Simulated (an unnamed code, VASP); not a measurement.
## TiC in VASP and in the unnamed code

```
Ti C
1.0
     0.00000    2.02011    2.42413
     2.02011    0.00000    2.42413
     2.02011    2.02011    0.00000
Ti C
1 1
Direct
  0.00000 0.00000 0.00000
  0.50000 0.50000 0.50000
```

Alike in both runs: task single point; functional PBEsol; k mesh 26 × 26 × 26; occupations gaussian, width 0.15 eV; no spin polarisation.

```csv
,VASP,unnamed code
version,VASP 6.6.1,unnamed code
potentials or method,"VASP PAW PBE potentials, release 64 (Ti_sv, C)","scalar-relativistic, plane waves, PAW"
plane-wave cutoff (eV),520,420
valence electrons in the cell,16,16
```

The unnamed code gave:

- gap on the k mesh at the Fermi level (eV): none
- pressure (GPa): 16.2
- traceless stress, the component that is largest in VASP (GPa): -46.05

Question: What did VASP give for the same quantities?

Answer: gap on the k mesh at the Fermi level (eV): none; pressure (GPa): 16.3; traceless stress, the component that is largest in VASP (GPa): -46.24.

VASP's potentials were made for PBE, not for PBEsol. A gap of «none» marks a metal or a gap that the smearing closes.

Cost of the runs:

|  | VASP | unnamed code |
| --- | --- | --- |
| wall time | not given | 18 s |
| run on | 1 core | 1 thread |
| processor | Intel Xeon Platinum 8488C (Sapphire Rapids) | Intel Xeon Platinum 8488C (Sapphire Rapids) |
| launch command | `mpirun -np 1 vasp_std > vasp.out` | `dft run input.yaml --threads 1 --pin off --max-ram 2560MiB --backend cpu --events-out ev --progress --plain --runs-dir out` |

Each run was timed once on a host shared with other jobs, which can slow it. A run may also have computed things that aren't shown. The unnamed code was a development build. These times show the scale of the cost.
